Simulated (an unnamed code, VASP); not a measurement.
# In2P3Cl in VASP and in the unnamed code

POSCAR

```
In2P3Cl
1.0
    3.9994210000      4.5088210000      0.0000000000
    3.9994210000     -4.5088210000      0.0000000000
    1.4207800000      0.0000000000     -7.4479860000
In P Cl
4 6 2
Direct
    0.1490000000      0.8510000000      0.0000000000
    0.8510000000      0.1490000000      0.5000000000
    0.6380000000      0.3500000000      0.9200000000
    0.3500000000      0.6380000000      0.4200000000
    0.1620000000      0.0700000000      0.6820000000
    0.0700000000      0.1620000000      0.1820000000
    0.0380000000      0.4460000000      0.9620000000
    0.4460000000      0.0380000000      0.4620000000
    0.4110000000      0.3210000000      0.2400000000
    0.3210000000      0.4110000000      0.7400000000
    0.5980000000      0.9080000000      0.0040000000
    0.9080000000      0.5980000000      0.5040000000
```

The input INCAR.step1:

```
SYSTEM = In2P3Cl
PREC = Accurate
ENCUT = 550
ISMEAR = -1
SIGMA = 0.1
LREAL = .False.
LASPH = .True.
NELM = 120
NBANDS = 60
GGA = PE
ALGO = Normal
EDIFF = 1E-5
LWAVE = .True.
LCHARG = .False.
GGA_COMPAT = .False.
```

The input INCAR.step2:

```
SYSTEM = In2P3Cl
PREC = Accurate
ENCUT = 550
EDIFF = 1E-6
ISMEAR = -1
SIGMA = 0.1
LREAL = .False.
LASPH = .True.
NELM = 120
ALGO = Normal
ISIF = 2
LWAVE = .False.
LCHARG = .False.
METAGGA = R2SCAN
LMIXTAU = .True.
NBANDS = 60
ISTART = 1
GGA_COMPAT = .False.
```

Contents of KPOINTS:

```
regular mesh
0
Gamma
  5 5 4
  0 0 0
```

Input for the unnamed code:

```yaml
crystal:
  lattice:
    - [3.999421, 4.508821, 0.0]
    - [3.999421, -4.508821, 0.0]
    - [1.42078, 0.0, -7.447986]
  atoms:
    - { symbol: In, position: [0.149, 0.851, 0.0] }
    - { symbol: In, position: [0.851, 0.149, 0.5] }
    - { symbol: In, position: [0.638, 0.35, 0.92] }
    - { symbol: In, position: [0.35, 0.638, 0.42] }
    - { symbol: P, position: [0.162, 0.07, 0.682] }
    - { symbol: P, position: [0.07, 0.162, 0.182] }
    - { symbol: P, position: [0.038, 0.446, 0.962] }
    - { symbol: P, position: [0.446, 0.038, 0.462] }
    - { symbol: P, position: [0.411, 0.321, 0.24] }
    - { symbol: P, position: [0.321, 0.411, 0.74] }
    - { symbol: Cl, position: [0.598, 0.908, 0.004] }
    - { symbol: Cl, position: [0.908, 0.598, 0.504] }
  symmetry: { tolerance: 0.0003 }
kpoints:
  mp_grid: { grid: [5, 5, 4], shift: [0, 0, 0] }
  band_path:
    path:
      - [0.0, 0.0, 0.0]
      - [0.5, -0.5, 0.0]
      - [0.5, -0.5, 0.5]
      - [0.0, 0.0, 0.5]
      - [0.0, 0.0, 0.0]
      - [0.5, 0.0, 0.5]
      - [0.0, 0.0, 0.0]
      - [0.5, 0.0, 0.0]
    npoints: 8
magnetization:
  spin_polarized: false
scf:
  occupations: { method: fermi_dirac }
  lower_state_search: "off"
  max_iter: 200
hamiltonian:
  pseudopotentials: { kind: paw }
  xc: r2scan
basis:
  ecutwfc: 500
  fft_grid_basis: typed
output:
  forces: true
  stress: true
  eigenvalues: true
  bader: true
  populations: true
  elf: true
  write_potential: true
  volumetric_format: npy
  dos:
    e_range: [-12, 8]
    de: 0.05
    projected: { site_lists: { Cl: [Cl], In: [In], P: [P] } }
checkpoint:
  read: saved_state
```

Alike in both runs: task single point; functional r2SCAN; k mesh 5 × 5 × 4; no spin polarisation.

```csv
,VASP,unnamed code
version,VASP 6.6.1,unnamed code
potentials or method,"VASP PAW PBE potentials, release 64 (In_d, P, Cl)",PAW plane waves
plane-wave cutoff (eV),550,500
occupations,"fermi-dirac, width 0.1 eV",fermi-dirac
valence electrons in the cell,96,96
```

The unnamed code gave:

* pressure (GPa): 5.7
* traceless stress, the component that is largest in VASP (GPa): 2.22
* rms of the force components (eV/Å): 0.466

**Question.** What did VASP give for the same quantities?

**Answer.** Pressure (GPa): 5.5; traceless stress, the component that is largest in VASP (GPa): 2.20; rms of the force components (eV/Å): 0.480.

VASP's potentials were made for PBE, not for r2SCAN. Atom by atom the forces differ by 0.018 eV/Å (rms over components).
